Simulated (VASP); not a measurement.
Wanted: the native input for a VASP 6.6.1 run.

```
Task                   : single point
Functional             : PBE
Potentials or basis    : VASP PAW PBE potentials, release 64 (Cl)
Cutoff                 : 500 eV
k mesh                 : 6 × 6 × 3
Occupations            : gaussian, width 0.01 eV
Spin                   : no spin polarisation
Dipole correction      : no
Further INCAR settings : ALGO = Normal; EDIFF = 1e-06; NBANDS = 22
```

The structure of Cl lies in POSCAR:

```
Cl
1.0
    3.0138030901     -2.1561389357      0.0000000000
    3.0138030901      2.1561389357      0.0000000000
    0.0000000000      0.0000000000      7.8675114053
Cl
4
Direct
    0.8700000000      0.1300000000      0.1000000000
    0.6300000000      0.3700000000      0.6000000000
    0.1300000000      0.8700000000      0.9000000000
    0.3700000000      0.6300000000      0.4000000000
```

One way to write it, as run:

INCAR

```
SYSTEM = Cl
ALGO = Normal
EDIFF = 1E-6
ENCUT = 500
GGA = PE
GGA_COMPAT = .FALSE.
ISIF = 2
ISMEAR = 0
LASPH = .TRUE.
LCHARG = .FALSE.
LREAL = .FALSE.
LWAVE = .FALSE.
NBANDS = 22
NELM = 120
PREC = Accurate
SIGMA = 0.01
```

KPOINTS

```
k-points
0
G
  6 6 3
  0 0 0
```

Potentials or basis: VASP PAW PBE potentials, release 64 (Cl).

Run with:

```console
$ cat potpaw_PBE.64/Cl/POTCAR > POTCAR
$ mpirun -np 1 vasp_std > vasp.out
```

It gave:

- Pressure: 4.9 GPa
- Largest force: 1.521 eV/Å
- Band gap on the k mesh: 3.02 eV (least direct gap 3.09 eV)

Caveat: the stress differs along the axes, from 2 to 8 GPa; this functional lacks dispersion, which holds the molecules together, so the pressure and a relaxed volume are unreliable; forces of over 1 eV/Å act on the atoms, so gaps and moduli don't describe the material at rest.

It took 30 s on 1 thread of Intel(R) Xeon(R) Processor (Emerald Rapids) (shared host), peak memory 0.2 GiB.
